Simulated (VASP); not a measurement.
# Mg27S26I (a cell with a defect) in VASP: single point with PBE

Aim: the single point of Mg27S26I (a cell with a defect) with PBE.

Everything below comes from runs of VASP 6.6.1. Logs are shortened: lines on timing, memory, paths and dates and some standing lists are left out, and cuts for length are marked.

## Step 1: The cell of the first run

The cell holds a defect, 54 atoms: a = 11.038 Å, b = 11.038 Å, c = 11.038 Å, α = 60.00°, β = 60.00°, γ = 60.00°.

## Step 2: Single point, PBE

The input, INCAR:

```
PREC = Accurate ; ENCUT = 520
EDIFF = 1E-6 ; ISMEAR = -1
SIGMA = 0.01 ; LREAL = Auto
LASPH = True ; NELM = 120
ALGO = Normal ; ISIF = 2
LWAVE = False ; LCHARG = True
GGA = PE ; LELF = True
LVHAR = True ; NBANDS = 142
NELECT = 216.0 ; GGA_COMPAT = False
```

The input, KPOINTS:

```
regular mesh
0
Gamma
  2 2 2
```

The input, POSCAR:

```
Mg27S26I
1.0
    0.0000000000      7.8049500000      7.8049500000
    7.8049500000      0.0000000000      7.8049500000
    7.8049500000      7.8049500000      0.0000000000
Mg I S
27 1 26
Direct
   -0.0002911403     -0.0002911403     -0.0002911403
   -0.0154370003     -0.0154370003      0.3487703336
   -0.0002911403     -0.0002911403      0.6675400877
   -0.0154370003      0.3487703336     -0.0154370003
   -0.0154370003      0.3487703336      0.3487703336
    0.0018367024      0.3314966309      0.6666666667
   -0.0002911403      0.6675400877     -0.0002911403
    0.0018367024      0.6666666667      0.3314966309
    0.0018367024      0.6666666667      0.6666666667
    0.3487703336     -0.0154370003     -0.0154370003
    0.3487703336     -0.0154370003      0.3487703336
    0.3314966309      0.0018367024      0.6666666667
    0.3487703336      0.3487703336     -0.0154370003
    0.3336244737      0.3336244737      0.3336244737
    0.3336244737      0.3336244737      0.6657932457
    0.3314966309      0.6666666667      0.0018367024
    0.3336244737      0.6657932457      0.3336244737
    0.3314966309      0.6666666667      0.6666666667
    0.6675400877     -0.0002911403     -0.0002911403
    0.6666666667      0.0018367024      0.3314966309
    0.6666666667      0.0018367024      0.6666666667
    0.6666666667      0.3314966309      0.0018367024
    0.6657932457      0.3336244737      0.3336244737
    0.6666666667      0.3314966309      0.6666666667
    0.6666666667      0.6666666667      0.0018367024
    0.6666666667      0.6666666667      0.3314966309
    0.6666666667      0.6666666667      0.6666666667
    0.1666666667      0.1666666667      0.1666666667
    0.1666666667      0.1666666667      0.4990188615
    0.1666666667      0.1666666667      0.8343144719
    0.1666666667      0.4990188615      0.1666666667
    0.1658466500      0.5002733389      0.5002733389
    0.1666666667      0.4990188615      0.8343144719
    0.1666666667      0.8343144719      0.1666666667
    0.1666666667      0.8343144719      0.4990188615
    0.1674866833      0.8330599945      0.8330599945
    0.4990188615      0.1666666667      0.1666666667
    0.5002733389      0.1658466500      0.5002733389
    0.4990188615      0.1666666667      0.8343144719
    0.5002733389      0.5002733389      0.1658466500
    0.5002733389      0.5002733389      0.5002733389
    0.5040282766      0.5040282766      0.8293050567
    0.4990188615      0.8343144719      0.1666666667
    0.5040282766      0.8293050567      0.5040282766
    0.5040282766      0.8293050567      0.8293050567
    0.8343144719      0.1666666667      0.1666666667
    0.8343144719      0.1666666667      0.4990188615
    0.8330599945      0.1674866833      0.8330599945
    0.8343144719      0.4990188615      0.1666666667
    0.8293050567      0.5040282766      0.5040282766
    0.8293050567      0.5040282766      0.8293050567
    0.8330599945      0.8330599945      0.1674866833
    0.8293050567      0.8293050567      0.5040282766
    0.8330599945      0.8330599945      0.8330599945
```

Potentials or basis: VASP PAW PBE potentials, release 64 (Mg, I, S).

Run with:

```
cat potpaw_PBE.64/Mg/POTCAR potpaw_PBE.64/I/POTCAR potpaw_PBE.64/S/POTCAR > POTCAR
mpirun -np 1 vasp_std > vasp.out
```

OUTCAR:

```text
PREC = Accurate
   ENCUT = 520
   EDIFF = 1E-6
   ISMEAR = -1
   LREAL = Auto
   LASPH = True
   NELM = 120
   ISIF = 2
   GGA = PE
   NELECT = 216.0

 ion  position               nearest neighbor table
   1  1.000  1.000  1.000-  36 2.60  48 2.60  52 2.60  46 2.61  34 2.61  30 2.61
   2  0.985  0.985  0.349-  53 2.42  46 2.61  34 2.61  47 2.61  35 2.61  28 2.84   8 3.51  20 3.51
                             9 3.51  21 3.51
   3  1.000  1.000  0.668-  36 2.60  48 2.60  54 2.60  35 2.61  47 2.61  29 2.61
   4  0.985  0.349  0.985-  51 2.42  46 2.61  30 2.61  49 2.61  33 2.61  28 2.84   6 3.51  22 3.51
                             9 3.51  25 3.51
   5  0.985  0.349  0.349-  50 2.42  49 2.61  47 2.61  31 2.61  29 2.61  28 2.84  24 3.51  26 3.51
                             6 3.51   8 3.51
   6  0.002  0.331  0.667-  29 2.60  30 2.60  48 2.60  32 2.60  51 2.62  50 2.62   4 3.51   5 3.51
                            12 3.64
   7  1.000  0.668  1.000-  36 2.60  52 2.60  54 2.60  33 2.61  49 2.61  31 2.61
   8  0.002  0.667  0.331-  31 2.60  34 2.60  52 2.60  32 2.60  53 2.62  50 2.62   2 3.51   5 3.51
                            16 3.64
   9  0.002  0.667  0.667-  33 2.60  35 2.60  54 2.60  32 2.60  53 2.62  51 2.62   2 3.51   4 3.51
                            18 3.64
  10  0.349  0.985  0.985-  45 2.42  34 2.61  30 2.61  43 2.61  39 2.61  28 2.84  12 3.51  16 3.51
                            21 3.51  25 3.51
[... 53 lines left out ...]
  53  0.829  0.829  0.504-   2 2.42  27 2.54  20 2.62   8 2.62  21 2.62   9 2.62
  54  0.833  0.833  0.833-   9 2.60  21 2.60  25 2.60  19 2.60   7 2.60   3 2.60

  LATTYP: Found a face centered cubic cell.
 ALAT       =    15.6099000000

  Lattice vectors:

 A1 = (   0.0000000000,   7.8049500000,   7.8049500000)
 A2 = (   7.8049500000,   0.0000000000,   7.8049500000)
 A3 = (   7.8049500000,   7.8049500000,   0.0000000000)

Analysis of symmetry for initial positions (statically):
=====================================================================
 Subroutine PRICEL returns:
 Original cell was already a primitive cell.

 Routine SETGRP: Setting up the symmetry group for a
 face centered cubic supercell.

 Subroutine GETGRP returns: Found 48 space group operations
 (whereof  6 operations were pure point group operations)
 out of a pool of 48 trial point group operations.

The static configuration has the point symmetry C_3v.
 The point group associated with its full space group is O_h .

Analysis of symmetry for dynamics (positions and initial velocities):
=====================================================================
[... 199 lines left out ...]
   ISIF   =      2    stress and relaxation
   ISYM   =      2    0-nonsym 1-usesym 2-fastsym
   POTIM  = 0.5000    time-step for ionic-motion
   TEBEG  =    0.0;   TEEND  =   0.0 temperature during run
   PSTRESS=    0.0 pullay stress
   NELECT =     216.0000    total number of electrons
   NUPDOWN=      -1.0000    fix difference up-down
   EMIN   =  10.00;   EMAX   =-10.00  energy-range for DOS
   EFERMI =   0.00;   METHOD = LEGACY
   ISMEAR =    -1;   SIGMA  =   0.01  broadening in eV -4-tet -1-fermi 0-gaus
   EFERMI_NEDOS =   21; number of points for ismear=-14 and -15
   IALGO  =     38    algorithm
   IMIX   =      4    mixing-type and parameters
     AMIX     =   0.40;   BMIX     =  1.00
     AMIX_MAG =   1.60;   BMIX_MAG =  1.00
  volume/ion in A,a.u.               =      17.61       118.83
  Fermi-wavevector in a.u.,A,eV,Ry     =   0.998878  1.887606 13.575323  0.997758
  Thomas-Fermi vector in A             =   2.131131
   LORBIT       =      0    0 simple, 1 ext, 2 COOP (PROOUT), +10 PAW based schemes
   GGA     = PE    functional components
   LHFCALC =     F    Hartree Fock is set to
   AEXX    =    0.0000 exact exchange contribution
   IVDW    =     0    specifies the selected vdW correction
   LEPSILON=     F    determine dielectric tensor
   LRPA    =     F    only Hartree local field effects (RPA)
 non-spin polarized calculation
  energy-cutoff  :      520.00
  volume of cell :      950.91
 maximum number of plane-waves:     25605
 NGX is ok and might be reduce to    84
   NGX = 41   NGY = 41   NGZ = 41

 number of electron     215.9999997 magnetization

 Free energy of the ion-electron system (eV)
  ---------------------------------------------------
  ext. energy  EPLUGINS =         0.00000000
  ---------------------------------------------------
  free energy    TOTEN  =      -230.22536293 eV

  energy without entropy =     -230.22536293  energy(sigma->0) =     -230.22536293

 E-fermi :   4.1719     XC(G=0):  -9.7126

 val. band max:        3.8934856928   @ k =   0.0000   0.0000   0.0000
 cond. band min:       6.6133731742   @ k =   0.5000   0.5000   0.0000
 fundamental gap:      2.7198874814
 Fermi energy:         4.1719452404

 k-point     1 :       0.0000    0.0000    0.0000
  band No.  band energies     occupation
      1      -9.2222      2.00000
      2      -8.6185      2.00000
      3      -7.9253      2.00000
      4      -7.9253      2.00000
      5      -7.9253      2.00000
      6      -7.8377      2.00000
[... 358 lines left out ...]
    119       8.9569      0.00000
    120       9.0080      0.00000
 [bands above 120 left out]

------------------------ aborting loop because EDIFF is reached ----------------------------------------

  FORCE on cell =-STRESS in cart. coord.  units (eV):
  Direction    XX          YY          ZZ          XY          YZ          ZX
  --------------------------------------------------------------------------------------
  -------------------------------------------------------------------------------------
  Total        4.8142136      4.8142136      4.8142136      0.0000000     -0.0000000      0.0000000
  in kB        8.1113954      8.1113954      8.1113954      0.0000000     -0.0000000      0.0000000
  external PRESSURE =       8.1113954 kB  Pullay stress =       0.0000000 kB

 VOLUME and BASIS-vectors are now :
 -----------------------------------------------------------------------------
  energy-cutoff  :      520.00
  volume of cell :      950.91
      direct lattice vectors                 reciprocal lattice vectors
     0.000000000  7.804950000  7.804950000    -0.064061909  0.064061909  0.064061909
     7.804950000  0.000000000  7.804950000     0.064061909 -0.064061909  0.064061909
     7.804950000  7.804950000  0.000000000     0.064061909  0.064061909 -0.064061909

 POSITION                                       TOTAL-FORCE (eV/Angst)
 -----------------------------------------------------------------------------------
     15.60536     15.60536     15.60536        -0.003564     -0.003564     -0.003564
     10.40660     10.40660     15.36893        -0.000000     -0.000000     -0.009085
     13.01279     13.01279     15.60536         0.003564      0.003564     -0.003564
     10.40660     15.36893     10.40660        -0.000000     -0.009085      0.000000
      5.44427     10.40660     10.40660         0.009085     -0.000000      0.000000
      7.79061      5.21764      2.60165         0.004008     -0.004008      0.000000
[... 46 lines left out ...]
     10.40660     10.40660     12.94537        -0.000000     -0.000000      0.007045
     13.00398     13.00398     13.00398         0.000736      0.000736      0.000736
 -----------------------------------------------------------------------------------
    total drift:                                0.000003      0.000003      0.000003

  FREE ENERGIE OF THE ION-ELECTRON SYSTEM (eV)
  ---------------------------------------------------
  free  energy   TOTEN  =      -230.2253629261 eV

  energy  without entropy=     -230.2253629261  energy(sigma->0) =     -230.22536293
```

Run time: 32 min. Hardware: 1 thread of AMD EPYC 7R43 (Zen 3), shared host; peak memory 1.3 GiB.

What came out:

- Free energy: -230.2254 eV
- Largest force: 0.009 eV/Å

Forces on the atoms (eV/Å):
```
Mg  -0.004 -0.004 -0.004
Mg   0.000  0.000 -0.009
Mg   0.004  0.004 -0.004
Mg   0.000 -0.009  0.000
Mg   0.009  0.000  0.000
Mg   0.004 -0.004  0.000
Mg   0.004 -0.004  0.004
Mg   0.004  0.000 -0.004
Mg   0.000 -0.004 -0.004
Mg  -0.009  0.000  0.000
Mg   0.000  0.009  0.000
Mg  -0.004  0.004  0.000
Mg   0.000  0.000  0.009
Mg   0.004  0.004  0.004
Mg  -0.004 -0.004  0.004
Mg  -0.004  0.000  0.004
Mg  -0.004  0.004 -0.004
Mg   0.000  0.004  0.004
Mg  -0.004  0.004  0.004
Mg   0.000  0.004 -0.004
Mg  -0.004  0.000 -0.004
Mg   0.000 -0.004  0.004
Mg   0.004 -0.004 -0.004
Mg   0.004  0.000  0.004
Mg  -0.004 -0.004  0.000
Mg   0.004  0.004  0.000
Mg   0.000  0.000  0.000
I    0.000  0.000  0.000
S   -0.003 -0.003  0.000
S    0.003  0.003  0.000
S   -0.003  0.000 -0.003
S   -0.001  0.001  0.001
S    0.000  0.003 -0.003
S    0.003  0.000  0.003
S    0.000 -0.003  0.003
S    0.001 -0.001 -0.001
S    0.000 -0.003 -0.003
S    0.001 -0.001  0.001
S    0.003  0.000 -0.003
S    0.001  0.001 -0.001
S   -0.001 -0.001 -0.001
S    0.000  0.000 -0.007
S    0.003 -0.003  0.000
S    0.000 -0.007  0.000
S    0.007  0.000  0.000
S    0.000  0.003  0.003
S   -0.003  0.000  0.003
S   -0.001  0.001 -0.001
S   -0.003  0.003  0.000
S   -0.007  0.000  0.000
S    0.000  0.007  0.000
S   -0.001 -0.001  0.001
S    0.000  0.000  0.007
S    0.001  0.001  0.001
```

Caveat: the cell carries a net charge on a neutralising background, which shifts energy and pressure; the cell is charged against a uniform background, so pressure and absolute levels hang on convention; spin-orbit coupling is left out, which moves the levels of the heavy elements.
